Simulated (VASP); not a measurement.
# CrNi (R-3m) in VASP: a series of runs

CrNi is run at these levels: PBE+U, PBE; tasks: single point.

Everything below comes from runs of VASP 6.6.1. Logs are shortened: lines on timing, memory, paths and dates and some standing lists are left out, and cuts for length are marked.

## 1. The cell of the first run

It takes space group R-3m (No. 166, trigonal). Conventional cell: a = 2.489 Å, b = 2.489 Å, c = 12.443 Å, α = 90.00°, β = 90.00°, γ = 120.00°. Cr (site symmetry -3m) has 6 Cr at 2.49 Å and 6 Ni at 2.52 Å within 3.3 Å. Ni (site symmetry -3m) has 6 Ni at 2.49 Å and 6 Cr at 2.52 Å within 3.3 Å.

## 2. Single point, PBE+U

File INCAR:

```
PREC = Accurate
ENCUT = 600
EDIFF = 1E-6
ISMEAR = 0
SIGMA = 0.1
LREAL = F
LASPH = T
NELM = 200
ALGO = Normal
ISIF = 2
LWAVE = F
LCHARG = F
LMAXMIX = 4
LDAU = T
LDAUTYPE = 2
LDAUL = -1 2
LDAUU = 0 2.1
LDAUJ = 0 0
LDAUPRINT = 1
GGA = PE
NBANDS = 18
GGA_COMPAT = F
```

File KPOINTS:

```
Automatic mesh
0
Gamma
  3 3 3
```

File POSCAR:

```
CrNi
1.0
    1.2444927944      0.7185082499      4.1478027932
   -1.2444927944      0.7185082499      4.1478027932
    0.0000000000     -1.4370164998      4.1478027932
Cr Ni
1 1
Direct
    0.0000000000      0.0000000000      0.0000000000
    0.5000000000      0.5000000000      0.5000000000
```

Potentials or basis: VASP PAW PBE potentials, release 64 (Cr_pv, Ni).

On the command line:

```sh
$ cat potpaw_PBE.64/Cr_pv/POTCAR potpaw_PBE.64/Ni/POTCAR > POTCAR
$ mpirun -np 1 vasp_std > vasp.out
```

OUTCAR:

```text
PREC = Accurate
   ENCUT = 600
   EDIFF = 1E-6
   ISMEAR = 0
   LREAL = F
   LASPH = T
   NELM = 200
   ISIF = 2
   GGA = PE

 ion  position               nearest neighbor table
   1  0.000  0.000  0.000-   2 2.52   2 2.52   2 2.52   2 2.52   2 2.52   2 2.52
   2  0.500  0.500  0.500-   1 2.52   1 2.52   1 2.52   1 2.52   1 2.52   1 2.52

  LATTYP: Found a trigonal (rhomboedric) cell.
 ALAT       =     4.3896793085
 COS(alpha) =     0.8392506664

  Lattice vectors:

 A1 = (   1.2444927944,   0.7185082499,   4.1478027932)
 A2 = (  -1.2444927944,   0.7185082499,   4.1478027932)
 A3 = (   0.0000000000,  -1.4370164998,   4.1478027932)

Analysis of symmetry for initial positions (statically):
=====================================================================
 Subroutine PRICEL returns:
 Original cell was already a primitive cell.

 Routine SETGRP: Setting up the symmetry group for a
 trigonal (rhombohedral) supercell.

 Subroutine GETGRP returns: Found 12 space group operations
 (whereof 12 operations were pure point group operations)
 out of a pool of 12 trial point group operations.

The static configuration has the point symmetry D_3d.

Analysis of symmetry for dynamics (positions and initial velocities):
=====================================================================
 Subroutine PRICEL returns:
 Original cell was already a primitive cell.

 Routine SETGRP: Setting up the symmetry group for a
 trigonal (rhombohedral) supercell.

 Subroutine GETGRP returns: Found 12 space group operations
 (whereof 12 operations were pure point group operations)
 out of a pool of 12 trial point group operations.

The dynamic configuration has the point symmetry D_3d.

 Subroutine INISYM returns: Found 12 space group operations
 (whereof 12 operations are pure point group operations),
 and found     1 'primitive' translations

----------------------------------------------------------------------------------------

                                     Primitive cell

  volume of cell :      22.2533

  direct lattice vectors                    reciprocal lattice vectors
     1.244492794  0.718508250  4.147802793     0.401770104  0.231962078  0.080363834
    -1.244492794  0.718508250  4.147802793    -0.401770104  0.231962078  0.080363834
     0.000000000 -1.437016500  4.147802793     0.000000000 -0.463924156  0.080363834

  length of vectors
     4.389679309  4.389679309  4.389679309     0.470833270  0.470833270  0.470833270

  position of ions in fractional coordinates (direct lattice)
     0.000000000  0.000000000  0.000000000
     0.500000000  0.500000000  0.500000000

  ion indices of the primitive-cell ions
   primitive index   ion index
                 1           1
                 2           2

----------------------------------------------------------------------------------------

 KPOINTS: Automatic mesh

Automatic generation of k-mesh.
 Grid dimensions read from file:
 generate k-points for:    3    3    3

 Generating k-lattice:

  Cartesian coordinates                     Fractional coordinates (reciprocal lattice)
     0.133923368  0.077320693  0.026787945     0.333333333  0.000000000  0.000000000
    -0.133923368  0.077320693  0.026787945     0.000000000  0.333333333  0.000000000
     0.000000000 -0.154641385  0.026787945     0.000000000  0.000000000  0.333333333

  Length of vectors
     0.156944423  0.156944423  0.156944423

  Shift w.r.t. Gamma in fractional coordinates (k-lattice)
     0.000000000  0.000000000  0.000000000

 Subroutine IBZKPT returns following result:
 ===========================================

 Found      6 irreducible k-points:

 Following reciprocal coordinates:
            Coordinates               Weight
  0.000000  0.000000  0.000000      1.000000
  0.333333  0.000000 -0.000000      6.000000
  0.333333  0.333333 -0.000000      6.000000
 -0.333333  0.333333  0.000000      6.000000
  0.333333  0.333333  0.333333      2.000000
 -0.333333  0.333333  0.333333      6.000000
   k-points           NKPTS =      6   k-points in BZ     NKDIM =      6   number of bands    NBANDS=     18
   number of dos      NEDOS =    301   number of ions     NIONS =      2
   total plane-waves  NPLWV =  46656
   dimension x,y,z NGX =    36 NGY =   36 NGZ =   36
   dimension x,y,z NGXF=    72 NGYF=   72 NGZF=   72
   ions per type =               1   1
   NGX,Y,Z   is equivalent  to a cutoff of  13.63, 13.63, 13.63 a.u.
   NGXF,Y,Z  is equivalent  to a cutoff of  27.27, 27.27, 27.27 a.u.
 SYSTEM =  unknown system
   PREC   = accura    normal or accurate (medium, high low for compatibility)
   ISTART =      0    job   : 0-new  1-cont  2-samecut
   ICHARG =      2    charge: 1-file 2-atom 10-const
   ISPIN  =      1    spin polarized calculation?
   LNONCOLLINEAR =      F non collinear calculations
   LSORBIT =      F    spin-orbit coupling
   LASPH  =      T    aspherical Exc in radial PAW
   ENCUT  =  600.0 eV  44.10 Ry    6.64 a.u.   8.77  8.77  8.77*2*pi/ulx,y,z
   NELM   =    200;   NELMIN=  2; NELMDL= -5     # of ELM steps
   EDIFF  = 0.1E-05   stopping-criterion for ELM
   LREAL  =      F    real-space projection
   EDIFFG = 0.1E-04   stopping-criterion for IOM
   NSW    =      0    number of steps for IOM
   IBRION =     -1    ionic relax: 0-MD 1-quasi-New 2-CG
   NFREE  =      0    steps in history (QN), initial steepest desc. (CG)
   ISIF   =      2    stress and relaxation
   ISYM   =      2    0-nonsym 1-usesym 2-fastsym
   POTIM  = 0.5000    time-step for ionic-motion
   TEBEG  =    0.0;   TEEND  =   0.0 temperature during run
   PSTRESS=    0.0 pullay stress
   NELECT =      22.0000    total number of electrons
   NUPDOWN=      -1.0000    fix difference up-down
   EMIN   =  10.00;   EMAX   =-10.00  energy-range for DOS
   EFERMI =   0.00;   METHOD = LEGACY
   ISMEAR =     0;   SIGMA  =   0.10  broadening in eV -4-tet -1-fermi 0-gaus
   EFERMI_NEDOS =   21; number of points for ismear=-14 and -15
   IALGO  =     38    algorithm
   IMIX   =      4    mixing-type and parameters
     AMIX     =   0.40;   BMIX     =  1.00
     AMIX_MAG =   1.60;   BMIX_MAG =  1.00
  volume/ion in A,a.u.               =      11.13        75.09
  Fermi-wavevector in a.u.,A,eV,Ry     =   1.630865  3.081887 36.187676  2.659719
  Thomas-Fermi vector in A             =   2.723095
   LORBIT       =      0    0 simple, 1 ext, 2 COOP (PROOUT), +10 PAW based schemes
 LDA+U is selected, type is set to LDAUTYPE =  2
   angular momentum for each species LDAUL =    -1    2
   U (eV)           for each species LDAUU =   0.0  2.1
   J (eV)           for each species LDAUJ =   0.0  0.0
   GGA     = PE    functional components
   LHFCALC =     F    Hartree Fock is set to
   AEXX    =    0.0000 exact exchange contribution
   IVDW    =     0    specifies the selected vdW correction
   LEPSILON=     F    determine dielectric tensor
   LRPA    =     F    only Hartree local field effects (RPA)
 non-spin polarized calculation
 Gauss-broadening in eV      SIGMA  =   0.10
  energy-cutoff  :      600.00
  volume of cell :       22.25
 maximum number of plane-waves:       753
   NGX = 17   NGY = 17   NGZ = 17

atom =   2  type =  2  l = 2

 onsite density matrix

spin component  1

  0.8901 -0.0000 -0.0000  0.0257 -0.0000
 -0.0000  0.8493  0.0000  0.0000  0.0257
 -0.0000  0.0000  0.7444 -0.0000  0.0000
  0.0257  0.0000 -0.0000  0.8493 -0.0000
 -0.0000  0.0257  0.0000 -0.0000  0.8901

spin component  2

  0.8901 -0.0000 -0.0000  0.0257 -0.0000
 -0.0000  0.8493  0.0000  0.0000  0.0257
 -0.0000  0.0000  0.7444 -0.0000  0.0000
  0.0257  0.0000 -0.0000  0.8493 -0.0000
 -0.0000  0.0257  0.0000 -0.0000  0.8901

 occupancies and eigenvectors

  o =  0.7444  v =  0.0000  0.0000  1.0000  0.0000 -0.0000  0.0000  0.0000  0.0000  0.0000  0.0000      0.0000  0.0000  0.0000  0.0000  0.0000  0.0000  0.0000  0.0000  0.0000  0.0000
  o =  0.7444  v =  0.0000  0.0000  0.0000  0.0000  0.0000  0.0000  0.0000  1.0000  0.0000 -0.0000      0.0000  0.0000  0.0000  0.0000  0.0000  0.0000  0.0000  0.0000  0.0000  0.0000
  o =  0.8369  v =  0.0000  0.0000  0.0000  0.0000  0.0000  0.4356  0.0000 -0.0000 -0.9001 -0.0000      0.0000  0.0000  0.0000  0.0000  0.0000  0.0000  0.0000  0.0000  0.0000  0.0000
  o =  0.8369  v =  0.4356  0.0000 -0.0000 -0.9001 -0.0000  0.0000  0.0000  0.0000  0.0000  0.0000      0.0000  0.0000  0.0000  0.0000  0.0000  0.0000  0.0000  0.0000  0.0000  0.0000
  o =  0.8369  v =  0.0000  0.0000  0.0000  0.0000  0.0000 -0.0000  0.9001 -0.0000  0.0000 -0.4356      0.0000  0.0000  0.0000  0.0000  0.0000  0.0000  0.0000  0.0000  0.0000  0.0000
  o =  0.8369  v = -0.0000  0.9001 -0.0000  0.0000 -0.4356  0.0000  0.0000  0.0000  0.0000  0.0000      0.0000  0.0000  0.0000  0.0000  0.0000  0.0000  0.0000  0.0000  0.0000  0.0000
  o =  0.9025  v = -0.9001  0.0000  0.0000 -0.4356  0.0000  0.0000  0.0000  0.0000  0.0000  0.0000      0.0000  0.0000  0.0000  0.0000  0.0000  0.0000  0.0000  0.0000  0.0000  0.0000
  o =  0.9025  v =  0.0000  0.0000  0.0000  0.0000  0.0000 -0.9001  0.0000  0.0000 -0.4356  0.0000      0.0000  0.0000  0.0000  0.0000  0.0000  0.0000  0.0000  0.0000  0.0000  0.0000
  o =  0.9025  v = -0.0000 -0.4356 -0.0000 -0.0000 -0.9001  0.0000  0.0000  0.0000  0.0000  0.0000      0.0000  0.0000  0.0000  0.0000  0.0000  0.0000  0.0000  0.0000  0.0000  0.0000
  o =  0.9025  v =  0.0000  0.0000  0.0000  0.0000  0.0000 -0.0000 -0.4356 -0.0000 -0.0000 -0.9001      0.0000  0.0000  0.0000  0.0000  0.0000  0.0000  0.0000  0.0000  0.0000  0.0000

 number of electron      22.0000002 magnetization

 Free energy of the ion-electron system (eV)
  ---------------------------------------------------
  ext. energy  EPLUGINS =         0.00000000
  ---------------------------------------------------
  free energy    TOTEN  =       -13.13379022 eV

  energy without entropy =      -13.11727976  energy(sigma->0) =      -13.12553499

 E-fermi :  10.0051     XC(G=0): -13.5019

 val. band max:        9.8086844881   @ k =  -0.3333   0.3333   0.0000
 cond. band min:      10.0255647200   @ k =  -0.3333   0.3333   0.3333
 fundamental gap:      0.2168802319
 Fermi energy:        10.0051159279

 k-point     1 :       0.0000    0.0000    0.0000
  band No.  band energies     occupation
      1     -33.2824      2.00000
      2     -32.5541      2.00000
      3     -32.5541      2.00000
      4       1.8177      2.00000
      5       5.5604      2.00000
      6       8.2260      2.00000
[... 103 lines left out ...]
      5       6.1268      2.00000
      6       6.6991      2.00000
[... 10 lines left out ...]
     17      20.5594      0.00000
     18      26.1588      0.00000

------------------------ aborting loop because EDIFF is reached ----------------------------------------

  FORCE on cell =-STRESS in cart. coord.  units (eV):
  Direction    XX          YY          ZZ          XY          YZ          ZX
  --------------------------------------------------------------------------------------
  -------------------------------------------------------------------------------------
  Total        0.7714405      0.7714405     -1.5411820     -0.0000000      0.0000000      0.0000000
  in kB       55.5417483     55.5417483   -110.9611643     -0.0000000      0.0000000      0.0000000
  external PRESSURE =       0.0407774 kB  Pullay stress =       0.0000000 kB

 VOLUME and BASIS-vectors are now :
 -----------------------------------------------------------------------------
  energy-cutoff  :      600.00
  volume of cell :       22.25
      direct lattice vectors                 reciprocal lattice vectors
     1.244492794  0.718508250  4.147802793     0.401770104  0.231962078  0.080363834
    -1.244492794  0.718508250  4.147802793    -0.401770104  0.231962078  0.080363834
     0.000000000 -1.437016500  4.147802793     0.000000000 -0.463924156  0.080363834

 POSITION                                       TOTAL-FORCE (eV/Angst)
 -----------------------------------------------------------------------------------
      0.00000      0.00000      0.00000         0.000000      0.000000      0.000000
      0.00000      0.00000      6.22170         0.000000     -0.000000     -0.000000
 -----------------------------------------------------------------------------------
    total drift:                                0.000000     -0.000000      0.000000

  FREE ENERGIE OF THE ION-ELECTRON SYSTEM (eV)
  ---------------------------------------------------
  free  energy   TOTEN  =       -13.1337902220 eV

  energy  without entropy=      -13.1172797600  energy(sigma->0) =      -13.12553499
```

It took 32 s on 1 thread of Intel Xeon 8481C, shared host; peak memory 0.2 GiB.

What came out:

| Property | Result |
| --- | --- |
| Free energy | -13.1338 eV |
| Pressure | 0.0 GPa |
| Band gap on the k mesh | zero (bands 11 and 12 overlap by 0.24 eV) |

Levels at points of the mesh, in eV from the Fermi level:
```
           k point  band 9  band 10  band 11  band 12  band 13  band 14
(0.00, 0.00, 0.00)   -1.46    -1.46     0.03     0.03     0.15     1.64
```

Eigenvalues of the final occupation matrices:
```csv
site,spin,trace,eigenvalues
site 2 d,1,4.22,0.74 0.84 0.84 0.90 0.90
site 2 d,2,4.22,0.74 0.84 0.84 0.90 0.90
```

Caveat: the k points lie up to 0.99 Å⁻¹ apart, too coarse for converged energies, forces and pressures; an empty level that is flat over the whole mesh can mark a ghost state of the potentials, or a narrow d or f band; the run has no spin polarisation; U without spin polarisation on a metal has little footing; the U is typed as a test and isn't derived for this compound.

[end of part 1 of 2]

The gap in the log of VASP goes by the Fermi energy; the results here count the filled bands.